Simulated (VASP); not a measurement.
# Au (Fm-3m) in VASP: single point with LDA

Aim: the single point of Au with LDA.

Everything below comes from runs of VASP 6.6.1. Logs are shortened: lines on timing, memory, paths and dates and some standing lists are left out, and cuts for length are marked.

### Step 1. The cell of the first run

Symmetry: Fm-3m, No. 225, cubic system. Conventional cell: a = 4.080 Å, b = 4.080 Å, c = 4.080 Å, α = 90.00°, β = 90.00°, γ = 90.00°. Au (site symmetry m-3m) has 12 Au at 2.88 Å within 3.8 Å.

### Step 2. Single point, LDA

INCAR reads:

```
ALGO     = Normal         # electronic algorithm
EDIFF    = 1E-6           # SCF threshold, eV
ENCUT    = 500            # plane-wave cutoff, eV
GGA      = CA             # functional
GGA_COMPAT= F            
ISIF     = 2              # what is computed and relaxed
ISMEAR   = 0              # smearing method
LASPH    = T              # aspherical terms in the spheres
LCHARG   = F              # write CHGCAR
LREAL    = F              # projectors in reciprocal space
LWAVE    = F              # write WAVECAR
NBANDS   = 12             # bands
NELM     = 120            # most SCF steps
PREC     = Accurate       # precision mode
SIGMA    = 0.1            # smearing width, eV
```

KPOINTS reads:

```
k-points
0
Gamma
  8 8 8
```

POSCAR reads:

```
Au
1.0
    0.0000000000      2.0400000000      2.0400000000
    2.0400000000      0.0000000000      2.0400000000
    2.0400000000      2.0400000000      0.0000000000
Au
1
Direct
    0.0000000000      0.0000000000      0.0000000000
```

Potentials or basis: VASP PAW LDA potentials, release 64 (Au).

Run with:

```console
$ cat potpaw_LDA.64/Au/POTCAR > POTCAR
$ mpirun -np 1 vasp_std > vasp.out
```

OUTCAR:

```text
EDIFF = 1E-6
   ENCUT = 500
   GGA = CA
   ISIF = 2
   ISMEAR = 0
   LASPH = T
   LREAL = F
   NELM = 120
   PREC = Accurate

 ion  position               nearest neighbor table
   1  0.000  0.000  0.000-

  LATTYP: Found a face centered cubic cell.
 ALAT       =     4.0800000000

  Lattice vectors:

 A1 = (   0.0000000000,   2.0400000000,   2.0400000000)
 A2 = (   2.0400000000,   0.0000000000,   2.0400000000)
 A3 = (   2.0400000000,   2.0400000000,   0.0000000000)

Analysis of symmetry for initial positions (statically):
=====================================================================
 Subroutine PRICEL returns:
 Original cell was already a primitive cell.

 Routine SETGRP: Setting up the symmetry group for a
 face centered cubic supercell.

 Subroutine GETGRP returns: Found 48 space group operations
 (whereof 48 operations were pure point group operations)
 out of a pool of 48 trial point group operations.

The static configuration has the point symmetry O_h .

Analysis of symmetry for dynamics (positions and initial velocities):
=====================================================================
 Subroutine PRICEL returns:
 Original cell was already a primitive cell.

 Routine SETGRP: Setting up the symmetry group for a
 face centered cubic supercell.

 Subroutine GETGRP returns: Found 48 space group operations
 (whereof 48 operations were pure point group operations)
 out of a pool of 48 trial point group operations.

The dynamic configuration has the point symmetry O_h .

 Subroutine INISYM returns: Found 48 space group operations
 (whereof 48 operations are pure point group operations),
 and found     1 'primitive' translations

----------------------------------------------------------------------------------------

                                     Primitive cell

  volume of cell :      16.9793

  direct lattice vectors                    reciprocal lattice vectors
     0.000000000  2.040000000  2.040000000    -0.245098039  0.245098039  0.245098039
     2.040000000  0.000000000  2.040000000     0.245098039 -0.245098039  0.245098039
     2.040000000  2.040000000  0.000000000     0.245098039  0.245098039 -0.245098039

  length of vectors
     2.884995667  2.884995667  2.884995667     0.424522257  0.424522257  0.424522257

  position of ions in fractional coordinates (direct lattice)
     0.000000000  0.000000000  0.000000000

  ion indices of the primitive-cell ions
   primitive index   ion index
                 1           1

----------------------------------------------------------------------------------------

 KPOINTS: k-points

Automatic generation of k-mesh.
 Grid dimensions read from file:
 generate k-points for:    8    8    8

 Generating k-lattice:

  Cartesian coordinates                     Fractional coordinates (reciprocal lattice)
    -0.030637255  0.030637255  0.030637255     0.125000000  0.000000000  0.000000000
     0.030637255 -0.030637255  0.030637255     0.000000000  0.125000000  0.000000000
     0.030637255  0.030637255 -0.030637255     0.000000000  0.000000000  0.125000000

  Length of vectors
     0.053065282  0.053065282  0.053065282

  Shift w.r.t. Gamma in fractional coordinates (k-lattice)
     0.000000000  0.000000000  0.000000000

 Subroutine IBZKPT returns following result:
 ===========================================

 Found     29 irreducible k-points:

 Following reciprocal coordinates:
            Coordinates               Weight
  0.000000  0.000000  0.000000      1.000000
  0.125000  0.000000  0.000000      8.000000
  0.250000  0.000000  0.000000      8.000000
  0.375000  0.000000  0.000000      8.000000
  0.500000  0.000000  0.000000      4.000000
  0.125000  0.125000  0.000000      6.000000
[... 16 lines left out ...]
  0.500000  0.250000  0.125000     48.000000
 -0.375000  0.250000  0.125000     24.000000
 [... further k-points ...]
   k-points           NKPTS =     29   k-points in BZ     NKDIM =     29   number of bands    NBANDS=     12
   number of dos      NEDOS =    301   number of ions     NIONS =      1
   total plane-waves  NPLWV =  13824
   dimension x,y,z NGX =    24 NGY =   24 NGZ =   24
   dimension x,y,z NGXF=    48 NGYF=   48 NGZF=   48
   ions per type =               1
   NGX,Y,Z   is equivalent  to a cutoff of  13.83, 13.83, 13.83 a.u.
   NGXF,Y,Z  is equivalent  to a cutoff of  27.66, 27.66, 27.66 a.u.
 SYSTEM =  unknown system
   PREC   = accura    normal or accurate (medium, high low for compatibility)
   ISTART =      0    job   : 0-new  1-cont  2-samecut
   ICHARG =      2    charge: 1-file 2-atom 10-const
   ISPIN  =      1    spin polarized calculation?
   LNONCOLLINEAR =      F non collinear calculations
   LSORBIT =      F    spin-orbit coupling
   LASPH  =      T    aspherical Exc in radial PAW
   ENCUT  =  500.0 eV  36.75 Ry    6.06 a.u.   5.26  5.26  5.26*2*pi/ulx,y,z
   NELM   =    120;   NELMIN=  2; NELMDL= -5     # of ELM steps
   EDIFF  = 0.1E-05   stopping-criterion for ELM
   LREAL  =      F    real-space projection
   EDIFFG = 0.1E-04   stopping-criterion for IOM
   NSW    =      0    number of steps for IOM
   IBRION =     -1    ionic relax: 0-MD 1-quasi-New 2-CG
   NFREE  =      0    steps in history (QN), initial steepest desc. (CG)
   ISIF   =      2    stress and relaxation
   ISYM   =      2    0-nonsym 1-usesym 2-fastsym
   POTIM  = 0.5000    time-step for ionic-motion
   TEBEG  =    0.0;   TEEND  =   0.0 temperature during run
   PSTRESS=    0.0 pullay stress
   NELECT =      11.0000    total number of electrons
   NUPDOWN=      -1.0000    fix difference up-down
   EMIN   =  10.00;   EMAX   =-10.00  energy-range for DOS
   EFERMI =   0.00;   METHOD = LEGACY
   ISMEAR =     0;   SIGMA  =   0.10  broadening in eV -4-tet -1-fermi 0-gaus
   EFERMI_NEDOS =   21; number of points for ismear=-14 and -15
   IALGO  =     38    algorithm
   IMIX   =      4    mixing-type and parameters
     AMIX     =   0.40;   BMIX     =  1.00
     AMIX_MAG =   1.60;   BMIX_MAG =  1.00
  volume/ion in A,a.u.               =      16.98       114.58
  Fermi-wavevector in a.u.,A,eV,Ry     =   1.416551  2.676893 27.301680  2.006617
  Thomas-Fermi vector in A             =   2.537874
   LORBIT       =      0    0 simple, 1 ext, 2 COOP (PROOUT), +10 PAW based schemes
   GGA     = CA    functional components
   LHFCALC =     F    Hartree Fock is set to
   AEXX    =    0.0000 exact exchange contribution
   IVDW    =     0    specifies the selected vdW correction
   LEPSILON=     F    determine dielectric tensor
   LRPA    =     F    only Hartree local field effects (RPA)
 non-spin polarized calculation
 Gauss-broadening in eV      SIGMA  =   0.10
  energy-cutoff  :      500.00
  volume of cell :       16.98
 maximum number of plane-waves:       445
 NGX is ok and might be reduce to    24

 number of electron      11.0000000 magnetization

 Free energy of the ion-electron system (eV)
  ---------------------------------------------------
  ext. energy  EPLUGINS =         0.00000000
  ---------------------------------------------------
  free energy    TOTEN  =        -4.40258430 eV

  energy without entropy =       -4.39942984  energy(sigma->0) =       -4.40100707

 E-fermi :   9.2864     XC(G=0): -13.0031

 val. band max:        9.2124176080   @ k =   0.5000   0.2500   0.1250
 cond. band min:       9.4722244932   @ k =   0.5000   0.3750   0.1250
 fundamental gap:      0.2598068852
 Fermi energy:         9.2863926183

 k-point     1 :       0.0000    0.0000    0.0000
  band No.  band energies     occupation
      1      -0.6058      2.00000
      2       4.6252      2.00000
      3       4.6252      2.00000
      4       4.6252      2.00000
      5       6.1754      2.00000
      6       6.1754      2.00000
      7      23.8282      0.00000
      8      27.8048      0.00000
      9      27.8048      0.00000
     10      27.8048      0.00000
     11      32.8448      0.00000
     12      37.4629      0.00000

 k-point     2 :       0.1250    0.0000    0.0000
  band No.  band energies     occupation
      1      -0.0722      2.00000
      2       4.4704      2.00000
      3       4.7917      2.00000
      4       4.7917      2.00000
      5       6.1153      2.00000
      6       6.1153      2.00000
      7      24.3005      0.00000
      8      25.2789      0.00000
      9      28.4307      0.00000
     10      28.4307      0.00000
     11      32.7731      0.00000
     12      35.0420      0.00000

 k-point     3 :       0.2500    0.0000    0.0000
  band No.  band energies     occupation
      1       1.2026      2.00000
      2       4.4842      2.00000
      3       4.9109      2.00000
      4       4.9109      2.00000
      5       6.3383      2.00000
      6       6.3383      2.00000
      7      20.5148      0.00000
      8      24.9191      0.00000
      9      29.2660      0.00000
     10      29.2660      0.00000
     11      31.0709      0.00000
     12      32.3337      0.00000
[... 286 lines left out ...]
 k-point    23 :       0.5000    0.2500    0.1250
  band No.  band energies     occupation
      1       2.9907      2.00000
      2       4.1355      2.00000
      3       4.3277      2.00000
      4       5.6822      2.00000
      5       6.8857      2.00000
      6       9.2124      1.70451
      7      16.3355      0.00000
      8      21.2685      0.00000
      9      23.6696      0.00000
     10      27.8181      0.00000
     11      31.7762      0.00000
     12      35.5319      0.00000

 k-point    24 :      -0.3750    0.2500    0.1250
  band No.  band energies     occupation
      1       2.9928      2.00000
      2       3.9523      2.00000
      3       5.0624      2.00000
      4       5.4758      2.00000
      5       7.2461      2.00000
      6      11.9749      0.00000
      7      12.3979      0.00000
      8      21.5045      0.00000
      9      22.4751      0.00000
     10      26.9714      0.00000
     11      33.2181      0.00000
     12      36.1848      0.00000

 [... further k-points ...]

------------------------ aborting loop because EDIFF is reached ----------------------------------------

  FORCE on cell =-STRESS in cart. coord.  units (eV):
  Direction    XX          YY          ZZ          XY          YZ          ZX
  --------------------------------------------------------------------------------------
  -------------------------------------------------------------------------------------
  Total       -0.3043007     -0.3043007     -0.3043007      0.0000000      0.0000000     -0.0000000
  in kB      -28.7139582    -28.7139582    -28.7139582      0.0000000      0.0000000     -0.0000000
  external PRESSURE =     -28.7139582 kB  Pullay stress =       0.0000000 kB

 VOLUME and BASIS-vectors are now :
 -----------------------------------------------------------------------------
  energy-cutoff  :      500.00
  volume of cell :       16.98
      direct lattice vectors                 reciprocal lattice vectors
     0.000000000  2.040000000  2.040000000    -0.245098039  0.245098039  0.245098039
     2.040000000  0.000000000  2.040000000     0.245098039 -0.245098039  0.245098039
     2.040000000  2.040000000  0.000000000     0.245098039  0.245098039 -0.245098039

 POSITION                                       TOTAL-FORCE (eV/Angst)
 -----------------------------------------------------------------------------------
      0.00000      0.00000      0.00000         0.000000      0.000000      0.000000
 -----------------------------------------------------------------------------------
    total drift:                               -0.000000      0.000000      0.000000

  FREE ENERGIE OF THE ION-ELECTRON SYSTEM (eV)
  ---------------------------------------------------
  free  energy   TOTEN  =        -4.4025843022 eV

  energy  without entropy=       -4.3994298398  energy(sigma->0) =       -4.40100707
```

It took 7.7 s on 1 thread of AMD EPYC (Zen 3), shared host; peak memory 0.1 GiB.

Results:

- Free energy: -4.4026 eV
- Pressure: -2.9 GPa
- Band gap on the k mesh: zero (an odd number of electrons rules out a gap without spin polarisation)

Caveat: spin-orbit coupling is left out, which moves the levels of the heavy elements.

The gap in the log of VASP goes by the Fermi energy; the results here count the filled bands.